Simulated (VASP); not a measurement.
A run of VASP 6.6.1:

The input POSCAR:

```
HfN
1.0
    0.0000000000      2.6078250059      1.6950862538
    2.6078250059      0.0000000000      1.6950862538
    2.6078250059      2.6078250059      0.0000000000
Hf N
1 1
Direct
    0.0000000000      0.0000000000      0.0000000000
    0.5000000000      0.5000000000      0.5000000000
```

Contents of INCAR.step1:

```
SYSTEM = HfN
ALGO = Normal
EDIFF = 1E-4
ENCUT = 520
GGA = PE
ISMEAR = 0
LASPH = .True.
LCHARG = .False.
LREAL = .False.
LWAVE = .True.
NBANDS = 14
NELM = 60
PREC = Accurate
SIGMA = 0.15
```

File INCAR.step2:

```
SYSTEM = HfN
ALGO = Normal
EDIFF = 1E-6
ENCUT = 520
ISIF = 2
ISMEAR = 0
ISTART = 1
LASPH = .True.
LCHARG = .False.
LMIXTAU = .True.
LREAL = .False.
LWAVE = .False.
METAGGA = R2SCAN
NBANDS = 14
NELM = 60
PREC = Accurate
SIGMA = 0.15
```

File KPOINTS:

```
k-points
0
Gamma
  20 20 20
  0 0 0
```

Potentials or basis: VASP PAW PBE potentials, release 64 (Hf_pv, N).

Command:

```bash
$ cat potpaw_PBE.64/Hf_pv/POTCAR potpaw_PBE.64/N/POTCAR > POTCAR
$ cp INCAR.step1 INCAR
$ mpirun -np 1 vasp_std > vasp.out
$ cp INCAR.step2 INCAR
$ mpirun -np 1 vasp_std > vasp.out
```

Hardware: 1 thread of Intel(R) Xeon(R) Platinum 8259CL CPU @ 2.50GHz (Skylake/Cascade Lake), on a shared host.

Q: How long does it take, and how much memory?

A: Run time: 8.6 min on 1 thread of Intel(R) Xeon(R) Platinum 8259CL CPU @ 2.50GHz (Skylake/Cascade Lake), on a shared host, peak memory 0.33 GiB. Counts: k points 641.
